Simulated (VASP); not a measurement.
Input of a VASP 6.6.1 run:

Contents of INCAR:

```
SYSTEM = SnO2
ALGO = Normal ; EDIFF = 1E-7
EDIFFG = -0.01 ; ENCUT = 600
GGA = PS ; GGA_COMPAT = .False.
IBRION = 2 ; ISIF = 3
ISMEAR = -1 ; LASPH = .True.
LCHARG = .False. ; LREAL = .False.
LWAVE = .False. ; NELM = 120
NELMIN = 4 ; NSW = 80
PREC = Accurate ; SIGMA = 0.05
```

The input KPOINTS:

```
k-points
0
Gamma
  5 5 7
  0 0 0
```

File POSCAR:

```
SnO2
1.0
    4.7380000000      0.0000000000      0.0000000000
    0.0000000000      4.7380000000      0.0000000000
    0.0000000000      0.0000000000      3.1865000000
Sn O
2 4
Direct
    0.0000000000      0.0000000000      0.0000000000
    0.5000000000      0.5000000000      0.5000000000
    0.3071000000      0.3071000000      0.0000000000
    0.1929000000      0.8071000000      0.5000000000
    0.6929000000      0.6929000000      0.0000000000
    0.8071000000      0.1929000000      0.5000000000
```

Potentials or basis: VASP PAW PBE potentials, release 64 (Sn_d, O).

The run is started by

```bash
$ cat potpaw_PBE.64/Sn_d/POTCAR potpaw_PBE.64/O/POTCAR > POTCAR
$ mpirun -np 1 vasp_std > vasp.out
```

Question: Estimate the space group after relaxing (to 0.1 Å).

Answer: P4_2/mnm (No. 136).

Question: Predict the band gap on the k mesh.

Answer: 0.89 eV.

Question: What does it give for the relaxed volume?

Answer: 12.20 Å³/atom.

Question: Predict the relaxed cell.

Answer: a = 4.770 Å, b = 4.770 Å, c = 3.217 Å, α = 90.00°, β = 90.00°, γ = 90.00°.

Step by step:
```
step  energy change (eV)  largest force (eV/Å)  pressure (GPa)  volume (Å³)
   1              0.0000                0.2276            5.23        71.53
   2              0.0237                0.2177           -6.25        75.63
   3             -0.0301                0.0173           -0.05        73.24
   4             -0.0301                0.0212            0.05        73.20
   5             -0.0302                0.0063            0.06        73.20
```

Caveat: the PAW data sets were made with another functional, which shifts forces and pressure a little; spin-orbit coupling is left out, which moves the levels of the heavy elements. Zero-point motion and thermal expansion aren't in these numbers.

Timing: the PBEsol cell relaxation behind this (6 atoms in its input) took 8.7 min on one MPI rank of Intel Xeon 8259CL. The host was shared with other jobs.
